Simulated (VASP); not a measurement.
The system is MnS.

```
Mn S
1.0
     0.00000    2.60450    2.60450
     2.60450    0.00000    2.60450
     2.60450    2.60450    0.00000
Mn S
1 1
Direct
  0.00000 0.00000 0.00000
  0.50000 0.50000 0.50000
```

```yaml
Program: VASP 6.6.1
Task: relaxation of cell and atoms
Functional: revPBE
Dispersion: D3(BJ)
Potentials_or_basis: VASP PAW PBE potentials, release 64 (Mn_pv, S)
Cutoff: 600 eV
k_mesh: 9 × 9 × 9
Occupations: fermi-dirac, width 0.05 eV
Spin: collinear spin, ferromagnetic start
Starting_moments: "[4.0, 0.0] μB"
```

At the start: pressure -7.7 GPa; volume 17.67 Å³/atom.

How do energy, volume and symmetry change on relaxing?

Over 16 steps the energy falls by 61.4 meV/atom and the volume is 15.82 Å³/atom (-10.5 %); space group Fm-3m (No. 225, to 0.1 Å) before and after; moment 4.42 μB per cell.

The path:
| step | energy change (eV) | largest force (eV/Å) | pressure (GPa) | volume (Å³) |
| --- | --- | --- | --- | --- |
| 1 | 0.0000 | 0.0000 | -7.68 | 35.33 |
| 2 | 0.1954 | 0.0000 | 286.14 | 31.18 |
| 3 | -0.0061 | 0.0000 | -7.61 | 35.21 |
| 4 | -0.0117 | 0.0000 | -7.44 | 35.09 |
| 5 | -0.0879 | 0.0000 | -4.79 | 33.09 |
| 6 | -0.1137 | 0.0000 | -3.74 | 32.13 |
| 7 | -0.1228 | 0.0000 | -0.50 | 31.65 |
| 8 | -0.1221 | 0.0000 | 4.09 | 31.58 |
| 9 | -0.0777 | 0.0000 | -5.23 | 33.42 |
| 10 | -0.1082 | 0.0000 | -3.97 | 32.35 |
| 11 | -0.1173 | 0.0000 | -3.53 | 31.97 |
| 12 | -0.1213 | 0.0000 | -2.92 | 31.77 |
| 13 | -0.1226 | 0.0000 | -1.25 | 31.68 |
| 14 | -0.1228 | 0.0000 | 0.57 | 31.63 |
| 15 | -0.1228 | 0.0000 | -0.18 | 31.64 |
| 16 | -0.1228 | 0.0000 | -0.02 | 31.64 |

Final structure:
```
CELL_PARAMETERS angstrom
0.00000 2.51034 2.51034
2.51034 0.00000 2.51034
2.51034 2.51034 0.00000
ATOMIC_POSITIONS crystal
Mn 0.00000 0.00000 0.00000
S 0.50000 0.50000 0.50000
```

Caveat: the PAW data sets were made with another functional, which shifts forces and pressure a little; a cell with one magnetic atom can't hold antiferromagnetic order, which such compounds often take.

Run time: the revPBE+D3(BJ) cell relaxation behind this (2 atoms in its input) took 7.9 min (wall time) on one MPI rank of Intel Xeon Platinum 8488C (Sapphire Rapids). The command was `mpirun -np 1 vasp_std > vasp.out`. The host was shared with other jobs, which can slow a run.
